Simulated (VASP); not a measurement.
**NaOs3: single point with PBE**

The system is NaOs3.

```
Na Os
1.0
     0.00000    3.08652    3.08652
     3.08652    0.00000    3.08652
     3.08652    3.08652    0.00000
Na Os
1 3
Direct
  0.00000 0.00000 0.00000
  0.50000 0.50000 0.50000
  0.25000 0.25000 0.25000
  0.75000 0.75000 0.75000
```

- Program: VASP 6.6.1
- Task: single point
- Functional: PBE
- Potentials or basis: VASP PAW PBE potentials, release 64 (Na_pv, Os)
- Cutoff: 600 eV
- k mesh: 6 × 6 × 6
- Occupations: gaussian, width 0.1 eV
- Spin: no spin polarisation

- Pressure: 0.1 GPa
- Band gap on the k mesh: zero (an odd number of electrons rules out a gap without spin polarisation)

Levels at points of the mesh, in eV from the Fermi level:
| k point | band 13 | band 14 | band 15 | band 16 | band 17 | band 18 |
| --- | --- | --- | --- | --- | --- | --- |
| (0.00, 0.00, 0.00) | 0.31 | 0.31 | 0.38 | 0.38 | 0.38 | 1.20 |
| (0.50, 0.00, 0.00) | -1.82 | -1.82 | -1.79 | 0.22 | 0.22 | 1.01 |
| (0.50, 0.50, 0.00) | -1.71 | -0.17 | -0.05 | 0.88 | 0.88 | 1.09 |

It took 36 s on 1 thread of Intel Xeon 8481C, with other jobs on the host, peak memory 0.21 GiB.

Caveat: spin-orbit coupling is left out, which moves the levels of the heavy elements.
